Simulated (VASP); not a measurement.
**BaF2: G0W0 quasiparticle levels with PBE**

BaF2:

```
Ba F
1.0
     0.00000    3.09716    3.22105
     3.09716    0.00000    3.22105
     3.09716    3.09716    0.00000
Ba F
1 2
Cartesian
  0.0000 0.0000 0.0000
  1.5486 1.5486 1.6105
  4.6457 4.6457 4.8316
```

| Property | Result |
| --- | --- |
| Program | VASP 6.6.1 |
| Task | G0W0 quasiparticle levels |
| Functional | PBE |
| Potentials or basis | VASP PAW PBE potentials, release 64 (Ba_sv_GW, F_GW) |
| Cutoff | 500 eV |
| k mesh | 4 × 4 × 4 |
| Occupations | gaussian, width 0.01 eV |
| Spin | no spin polarisation |
| Dipole correction | no |
| GW scheme | G0W0 |
| GW iterations | 1 |
| Cutoff of the response function | 150 |
| Frequency points | 48 |
| Empty bands | 257 |
| Further INCAR settings | ALGO = EVGW0; EDIFF = 1e-08; NBANDS = 269 |

* Quasiparticle gap: 9.33 eV
* Least direct quasiparticle gap: 9.40 eV
* Band gap of the starting levels on the mesh: 6.63 eV
* Least direct gap of the starting levels on the mesh: 6.68 eV

It took 12 min on 1 thread of AMD EPYC 9R45 96-Core Processor (Zen 5), with other jobs on the host, peak memory 0.87 GiB.

Caveat: the k points lie up to 0.43 Å⁻¹ apart; bands, screening cutoff and mesh are small and nothing is extrapolated, so the quasiparticle values aren't converged; spin-orbit coupling is left out, which moves the levels of the heavy elements.
